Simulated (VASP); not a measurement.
ZnSe: relaxation of the atoms with PBEsol

ZnSe:

```
Zn Se
1.0
    -0.02383    2.82104    2.84487
     2.82104   -0.02383    2.84487
     2.79722    2.79722    0.00000
Zn Se
1 1
Direct
  0.99866 0.99866 0.00134
  0.25134 0.25134 0.24866
```

This cell differs from its parent crystal: strained cell.

```
Program                : VASP 6.6.1
Task                   : relaxation of the atoms
Functional             : PBEsol
Potentials or basis    : VASP PAW PBE potentials, release 64 (Zn, Se)
Cutoff                 : 450 eV
k mesh                 : 8 × 8 × 8
Occupations            : gaussian, width 0.02 eV
Spin                   : no spin polarisation
Dipole correction      : no
Further INCAR settings : ALGO = Normal; EDIFF = 1e-07; IBRION = 2; EDIFFG = -0.002; NSW = 60
```

```
Energy gained by relaxing : 0.0 meV/atom
Ionic steps               : 3
Pressure after relaxing   : -0.7 GPa
Band gap on the k mesh    : 1.13 eV
```

Stress tensor (GPa, compression positive):
```
-0.55  0.67  0.00
 0.67 -0.55  0.00
 0.00  0.00 -0.87
```

Final structure:
```
CELL_PARAMETERS angstrom
-0.02383 2.82104 2.84487
2.82104 -0.02383 2.84487
2.79722 2.79722 0.00000
ATOMIC_POSITIONS crystal
Zn 0.99856 0.99856 0.00144
Se 0.25144 0.25144 0.24856
```

Levels at points of the mesh, in eV from the valence-band top:
```tsv
k point	band 5	band 6	band 7	band 8	band 9	band 10	band 11	band 12	band 13
(0.00, 0.00, 0.00)	-6.26	-6.26	-0.10	-0.09	0.00	1.13	5.57	5.68	5.77
(0.50, 0.00, 0.00)	-6.24	-6.11	-5.40	-0.97	-0.86	2.45	6.24	6.34	8.36
(0.50, 0.50, 0.00)	-6.21	-6.09	-4.91	-2.35	-2.17	2.76	3.39	10.53	11.15
(0.00, 0.00, 0.50)	-6.24	-6.09	-5.36	-0.98	-0.97	2.33	6.18	6.21	8.35
(0.50, 0.00, 0.50)	-6.21	-6.08	-4.86	-2.31	-2.30	2.75	3.28	10.56	11.09
```

It took 40 s on 1 thread of Oxide Virtual Turin-like Processor, with other jobs on the host, peak memory 0.16 GiB.

Caveat: the cell differs from its parent crystal (strained cell); the PAW data sets were made with another functional, which shifts forces and pressure a little.
